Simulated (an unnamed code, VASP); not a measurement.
**Pt: VASP beside the unnamed code**

```
CELL_PARAMETERS angstrom
2.76067 0.00000 0.00000
-1.38033 2.39081 0.00000
0.00000 0.00000 4.91194
ATOMIC_POSITIONS crystal
Pt 0.66667 0.33333 0.75000
Pt 0.33333 0.66667 0.25000
```

Change from the starting cell: strain +0.000 along x and y, +0.025 along z, atoms carried along.

Alike in both runs: task single point; functional r2SCAN; k mesh 18 × 18 × 10; occupations gaussian, width 0.15 eV; no spin polarisation.

|  | VASP | unnamed code |
| --- | --- | --- |
| version | VASP 6.6.1 | unnamed code |
| potentials or method | VASP PAW PBE potentials, release 64 (Pt_sv_GW) | scalar-relativistic, plane waves, PAW |
| plane-wave cutoff (eV) | 630 | 500 |
| valence electrons in the cell | 36 | 36 |

|  | VASP | unnamed code | unnamed code less VASP |
| --- | --- | --- | --- |
| gap on the k mesh at the Fermi level (eV) | none | none | - |
| pressure (GPa) | -11.7 | -11.0 | +0.66 |
| traceless stress, the component that is largest in VASP (GPa) | -1.11 | -1.14 | -0.039 |

VASP's potentials were made for PBE, not for r2SCAN. A gap of «none» marks a metal or a gap that the smearing closes. With one functional, cell and mesh, what is left measures potentials, basis and numerics.

Neither program's run includes spin-orbit coupling.

Cost of the runs:

|  | VASP | unnamed code |
| --- | --- | --- |
| wall time | not given | 30 s |
| run on | 1 core | 1 thread |
| processor | Intel Xeon Platinum 8259CL (Skylake/Cascade Lake) | Intel Xeon at 2.5 GHz (Skylake/Cascade Lake) |
| launch command | `mpirun -np 1 vasp_std > vasp.out` | `dft run input.yaml --threads 1 --pin off --max-ram 2560MiB --backend cpu --events-out ev --progress --plain --runs-dir out` |

Each time is that of a single run on a host shared with other jobs, which can slow it. A run may also have computed things that aren't shown. The unnamed code was a development build. These times show the scale of the cost.
